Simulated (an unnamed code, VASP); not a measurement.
## LiPS3: VASP beside the unnamed code

```
Li P S
1.0
     2.90550   -5.04969   -0.12452
     2.90550    5.04969   -0.12452
    -1.69161    0.00000    6.19259
Li P S
2 2 6
Direct
  0.15824 0.84176 0.50000
  0.84176 0.15824 0.50000
  0.33364 0.66636 0.00000
  0.66636 0.33364 0.00000
  0.29734 0.29734 0.79241
  0.70266 0.70266 0.20759
  0.56102 0.93448 0.78512
  0.06552 0.43898 0.21488
  0.43898 0.06552 0.21488
  0.93448 0.56102 0.78512
```

Change from the starting cell: species swapped into the LiSbO3 type (C2/m, No. 12).

Alike in both runs: functional PBE; k mesh 3 × 3 × 2; occupations gaussian, width 0.15 eV; no spin polarisation.

The unnamed code relaxed the structure, and its values are those at the end. VASP's run is a single point on that final structure, the one shown.

|  | VASP | unnamed code |
| --- | --- | --- |
| version | VASP 6.6.1 | unnamed code |
| potentials or method | VASP PAW PBE potentials, release 64 (Li_sv, P, S), cutoff 750 eV | scalar-relativistic, plane waves, PAW |
| valence electrons in the cell | 52 | 52 |

```csv
,VASP,unnamed code,unnamed code less VASP
gap on the k mesh at the Fermi level (eV),0.77,0.76,-0.006
least direct gap on the mesh (eV),0.91,0.91,-0.003
pressure (GPa),-0.6,-0.3,+0.28
rms of the force components (eV/Å),0.040,0.028,-0.0119
```

The k mesh is coarse, so the values compare programs but aren't converged.

Cost of the runs:

|  | VASP | unnamed code |
| --- | --- | --- |
| wall time | not given | 31 s |
| run on | 1 core | 1 thread |
| processor | Intel Xeon 6975P-C (Granite Rapids) | Arm Neoverse V2 |
| launch command | `mpirun -np 1 vasp_std > vasp.out` | `dft run input.yaml --threads 1 --pin off --max-ram 2560MiB --backend cpu --events-out ev --progress --plain --runs-dir out` |

Each run was timed once on a host shared with other jobs, which can slow it. The unnamed code's time covers its whole relaxation, of 8 steps. The unnamed code was a development build. These times show the scale of the cost.
